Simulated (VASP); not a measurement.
# OsSe (Pm-3m) in VASP: single point with revPBE

Aim: the single point of OsSe with revPBE.

Everything below comes from runs of VASP 6.6.1. Logs are shortened: lines on timing, memory, paths and dates and some standing lists are left out, and cuts for length are marked.

## Step 1: The cell of the first run

It takes space group Pm-3m (No. 221, cubic). The conventional cell has a = 3.400 Å, b = 3.400 Å, c = 3.400 Å, α = 90.00°, β = 90.00°, γ = 90.00°. Se (site symmetry m-3m) has 8 Os at 2.94 Å and 6 Se at 3.40 Å within 3.9 Å. Within 3.9 Å of Os (site symmetry m-3m) lie 8 Se at 2.94 Å and 6 Os at 3.40 Å.

## Step 2: Single point, revPBE

The input, INCAR:

```
PREC = Accurate
ENCUT = 600
EDIFF = 1E-6
ISMEAR = -1
SIGMA = 0.0233
LREAL = False
LASPH = True
NELM = 120
ALGO = Normal
ISIF = 2
LWAVE = False
LCHARG = False
GGA = RE
NBANDS = 14
GGA_COMPAT = False
```

The input, KPOINTS:

```
Automatic mesh
0
Gamma
  10 10 10
```

The input, POSCAR:

```
OsSe
1.0
    3.4000600000      0.0000000000      0.0000000000
    0.0000000000      3.4000600000      0.0000000000
    0.0000000000      0.0000000000      3.4000600000
Se Os
1 1
Direct
    0.5000000000      0.5000000000      0.5000000000
    0.0000000000      0.0000000000      0.0000000000
```

Potentials or basis: VASP PAW PBE potentials, release 64 (Se, Os).

Run with:

```sh
$ cat potpaw_PBE.64/Se/POTCAR potpaw_PBE.64/Os/POTCAR > POTCAR
$ mpirun -np 1 vasp_std > vasp.out
```

OUTCAR:

```text
PREC = Accurate
   ENCUT = 600
   EDIFF = 1E-6
   ISMEAR = -1
   LREAL = False
   LASPH = True
   NELM = 120
   ISIF = 2
   GGA = RE

 ion  position               nearest neighbor table
   1  0.500  0.500  0.500-   2 2.94   2 2.94   2 2.94   2 2.94   2 2.94   2 2.94   2 2.94   2 2.94

   2  0.000  0.000  0.000-   1 2.94   1 2.94   1 2.94   1 2.94   1 2.94   1 2.94   1 2.94   1 2.94

  LATTYP: Found a simple cubic cell.
 ALAT       =     3.4000600000

  Lattice vectors:

 A1 = (   3.4000600000,   0.0000000000,   0.0000000000)
 A2 = (   0.0000000000,   3.4000600000,   0.0000000000)
 A3 = (   0.0000000000,   0.0000000000,   3.4000600000)

Analysis of symmetry for initial positions (statically):
=====================================================================
 Subroutine PRICEL returns:
 Original cell was already a primitive cell.

 Routine SETGRP: Setting up the symmetry group for a
 simple cubic supercell.

 Subroutine GETGRP returns: Found 48 space group operations
 (whereof 48 operations were pure point group operations)
 out of a pool of 48 trial point group operations.

The static configuration has the point symmetry O_h .

Analysis of symmetry for dynamics (positions and initial velocities):
=====================================================================
 Subroutine PRICEL returns:
 Original cell was already a primitive cell.

 Routine SETGRP: Setting up the symmetry group for a
 simple cubic supercell.

 Subroutine GETGRP returns: Found 48 space group operations
 (whereof 48 operations were pure point group operations)
 out of a pool of 48 trial point group operations.

The dynamic configuration has the point symmetry O_h .

 Subroutine INISYM returns: Found 48 space group operations
 (whereof 48 operations are pure point group operations),
 and found     1 'primitive' translations

----------------------------------------------------------------------------------------

                                     Primitive cell

  volume of cell :      39.3061

  direct lattice vectors                    reciprocal lattice vectors
     3.400060000  0.000000000  0.000000000     0.294112457  0.000000000  0.000000000
     0.000000000  3.400060000  0.000000000     0.000000000  0.294112457  0.000000000
     0.000000000  0.000000000  3.400060000     0.000000000  0.000000000  0.294112457

  length of vectors
     3.400060000  3.400060000  3.400060000     0.294112457  0.294112457  0.294112457

  position of ions in fractional coordinates (direct lattice)
     0.500000000  0.500000000  0.500000000
     0.000000000  0.000000000  0.000000000

  ion indices of the primitive-cell ions
   primitive index   ion index
                 1           1
                 2           2

----------------------------------------------------------------------------------------

 KPOINTS: Automatic mesh

Automatic generation of k-mesh.
 Grid dimensions read from file:
 generate k-points for:   10   10   10

 Generating k-lattice:

  Cartesian coordinates                     Fractional coordinates (reciprocal lattice)
     0.029411246  0.000000000  0.000000000     0.100000000  0.000000000  0.000000000
     0.000000000  0.029411246  0.000000000     0.000000000  0.100000000  0.000000000
     0.000000000  0.000000000  0.029411246     0.000000000  0.000000000  0.100000000

  Length of vectors
     0.029411246  0.029411246  0.029411246

  Shift w.r.t. Gamma in fractional coordinates (k-lattice)
     0.000000000  0.000000000  0.000000000

 Subroutine IBZKPT returns following result:
 ===========================================

 Found     56 irreducible k-points:

 Following reciprocal coordinates:
            Coordinates               Weight
  0.000000  0.000000  0.000000      1.000000
  0.100000  0.000000  0.000000      6.000000
  0.200000  0.000000  0.000000      6.000000
  0.300000  0.000000  0.000000      6.000000
  0.400000  0.000000  0.000000      6.000000
  0.500000  0.000000  0.000000      3.000000
[... 16 lines left out ...]
  0.200000  0.100000  0.100000     24.000000
  0.300000  0.100000  0.100000     24.000000
 [... further k-points ...]
   k-points           NKPTS =     56   k-points in BZ     NKDIM =     56   number of bands    NBANDS=     14
   number of dos      NEDOS =    301   number of ions     NIONS =      2
   total plane-waves  NPLWV =  21952
   dimension x,y,z NGX =    28 NGY =   28 NGZ =   28
   dimension x,y,z NGXF=    56 NGYF=   56 NGZF=   56
   ions per type =               1   1
   NGX,Y,Z   is equivalent  to a cutoff of  13.69, 13.69, 13.69 a.u.
   NGXF,Y,Z  is equivalent  to a cutoff of  27.38, 27.38, 27.38 a.u.
 SYSTEM =  unknown system
   PREC   = accura    normal or accurate (medium, high low for compatibility)
   ISTART =      0    job   : 0-new  1-cont  2-samecut
   ICHARG =      2    charge: 1-file 2-atom 10-const
   ISPIN  =      1    spin polarized calculation?
   LNONCOLLINEAR =      F non collinear calculations
   LSORBIT =      F    spin-orbit coupling
   LASPH  =      T    aspherical Exc in radial PAW
   ENCUT  =  600.0 eV  44.10 Ry    6.64 a.u.   6.79  6.79  6.79*2*pi/ulx,y,z
   NELM   =    120;   NELMIN=  2; NELMDL= -5     # of ELM steps
   EDIFF  = 0.1E-05   stopping-criterion for ELM
   LREAL  =      F    real-space projection
   EDIFFG = 0.1E-04   stopping-criterion for IOM
   NSW    =      0    number of steps for IOM
   IBRION =     -1    ionic relax: 0-MD 1-quasi-New 2-CG
   NFREE  =      0    steps in history (QN), initial steepest desc. (CG)
   ISIF   =      2    stress and relaxation
   ISYM   =      2    0-nonsym 1-usesym 2-fastsym
   POTIM  = 0.5000    time-step for ionic-motion
   TEBEG  =    0.0;   TEEND  =   0.0 temperature during run
   PSTRESS=    0.0 pullay stress
   NELECT =      14.0000    total number of electrons
   NUPDOWN=      -1.0000    fix difference up-down
   EMIN   =  10.00;   EMAX   =-10.00  energy-range for DOS
   EFERMI =   0.00;   METHOD = LEGACY
   ISMEAR =    -1;   SIGMA  =   0.02  broadening in eV -4-tet -1-fermi 0-gaus
   EFERMI_NEDOS =   21; number of points for ismear=-14 and -15
   IALGO  =     38    algorithm
   IMIX   =      4    mixing-type and parameters
     AMIX     =   0.40;   BMIX     =  1.00
     AMIX_MAG =   1.60;   BMIX_MAG =  1.00
  volume/ion in A,a.u.               =      19.65       132.63
  Fermi-wavevector in a.u.,A,eV,Ry     =   1.160462  2.192955 18.322586  1.346672
  Thomas-Fermi vector in A             =   2.297044
   LORBIT       =      0    0 simple, 1 ext, 2 COOP (PROOUT), +10 PAW based schemes
   GGA     = RE    functional components
   LHFCALC =     F    Hartree Fock is set to
   AEXX    =    0.0000 exact exchange contribution
   IVDW    =     0    specifies the selected vdW correction
   LEPSILON=     F    determine dielectric tensor
   LRPA    =     F    only Hartree local field effects (RPA)
 non-spin polarized calculation
  energy-cutoff  :      600.00
  volume of cell :       39.31
 maximum number of plane-waves:      1357
 NGX is ok and might be reduce to    28

 number of electron      14.0000000 magnetization

 Free energy of the ion-electron system (eV)
  ---------------------------------------------------
  ext. energy  EPLUGINS =         0.00000000
  ---------------------------------------------------
  free energy    TOTEN  =       -11.43225502 eV

  energy without entropy =      -11.42701859  energy(sigma->0) =      -11.42963681

 E-fermi :   5.8110     XC(G=0): -11.4107

 val. band max:        5.8101029903   @ k =   0.4000   0.1000   0.0000
 cond. band min:       5.8267785701   @ k =   0.2000   0.1000   0.0000
 fundamental gap:      0.0166755798
 Fermi energy:         5.8110020408

 k-point     1 :       0.0000    0.0000    0.0000
  band No.  band energies     occupation
      1      -9.1616      2.00000
      2       2.8856      2.00000
      3       2.8856      2.00000
      4       4.1775      2.00000
      5       4.1775      2.00000
      6       4.1775      2.00000
      7       5.3770      2.00000
      8       5.3770      2.00000
      9       5.3770      2.00000
     10       5.4185      2.00000
     11      14.4810      0.00000
     12      14.4810      0.00000
     13      19.9491      0.00000
     14      19.9491      0.00000

 k-point     2 :       0.1000    0.0000    0.0000
  band No.  band energies     occupation
      1      -9.0748      2.00000
      2       2.3271      2.00000
      3       2.9284      2.00000
      4       3.8171      2.00000
      5       3.8800      2.00000
      6       3.8800      2.00000
      7       5.3921      2.00000
      8       5.7535      1.84372
      9       5.7535      1.84371
     10       6.4375      0.00000
     11      14.2314      0.00000
     12      14.7708      0.00000
     13      18.8026      0.00000
     14      18.8026      0.00000

 k-point     3 :       0.2000    0.0000    0.0000
  band No.  band energies     occupation
      1      -8.8311      2.00000
      2       0.9363      2.00000
      3       3.0443      2.00000
      4       3.4028      2.00000
      5       3.4028      2.00000
      6       4.2023      2.00000
      7       5.4321      2.00000
      8       6.4655      0.00000
      9       6.4655      0.00000
     10       7.7119      0.00000
     11      13.6261      0.00000
     12      15.2315      0.00000
     13      17.0225      0.00000
     14      17.0225      0.00000
[... 324 lines left out ...]
 k-point    23 :       0.2000    0.1000    0.1000
  band No.  band energies     occupation
      1      -8.6794      2.00000
      2       1.0308      2.00000
      3       2.4770      2.00000
      4       2.6298      2.00000
      5       3.8034      2.00000
      6       4.6391      2.00000
      7       5.2345      2.00000
      8       5.9888      0.00097
      9       6.4828      0.00000
     10       9.0788      0.00000
     11      14.1923      0.00000
     12      14.8467      0.00000
     13      15.7407      0.00000
     14      16.5093      0.00000

 k-point    24 :       0.3000    0.1000    0.1000
  band No.  band energies     occupation
      1      -8.3588      2.00000
      2      -0.1953      2.00000
      3       2.4277      2.00000
      4       2.8112      2.00000
      5       3.5760      2.00000
      6       5.0612      2.00000
      7       5.2257      2.00000
      8       6.3526      0.00000
      9       7.2337      0.00000
     10       9.7462      0.00000
     11      13.3527      0.00000
     12      13.6536      0.00000
     13      15.0443      0.00000
     14      16.3518      0.00000

 [... further k-points ...]
[... 5 lines left out ...]
  --------------------------------------------------------------------------------------
  -------------------------------------------------------------------------------------
  Total       -6.2055822     -6.2055822     -6.2055822      0.0000000     -0.0000000     -0.0000000
  in kB     -252.9492352   -252.9492352   -252.9492352      0.0000000     -0.0000000     -0.0000000
  external PRESSURE =    -252.9492352 kB  Pullay stress =       0.0000000 kB

 VOLUME and BASIS-vectors are now :
 -----------------------------------------------------------------------------
  energy-cutoff  :      600.00
  volume of cell :       39.31
      direct lattice vectors                 reciprocal lattice vectors
     3.400060000  0.000000000  0.000000000     0.294112457  0.000000000  0.000000000
     0.000000000  3.400060000  0.000000000     0.000000000  0.294112457  0.000000000
     0.000000000  0.000000000  3.400060000     0.000000000  0.000000000  0.294112457

 POSITION                                       TOTAL-FORCE (eV/Angst)
 -----------------------------------------------------------------------------------
      1.70003      1.70003      1.70003         0.000000      0.000000      0.000000
      0.00000      0.00000      0.00000         0.000000      0.000000      0.000000
 -----------------------------------------------------------------------------------
    total drift:                               -0.000000      0.000000      0.000000

  FREE ENERGIE OF THE ION-ELECTRON SYSTEM (eV)
  ---------------------------------------------------
  free  energy   TOTEN  =       -11.4322550177 eV

  energy  without entropy=      -11.4270185942  energy(sigma->0) =      -11.42963681
```

It took 26 s on 1 thread of Intel Xeon (Emerald Rapids), shared host; peak memory 0.18 GiB.

Results:

```yaml
Free_energy: -11.4323 eV
Pressure: -25.3 GPa
Band_gap_on_the_k_mesh: zero (bands 7 and 8 overlap by 2.95 eV)
```

Caveat: the cell stands under tension; the PAW data sets were made with another functional, which shifts forces and pressure a little; spin-orbit coupling is left out, which moves the levels of the heavy elements.
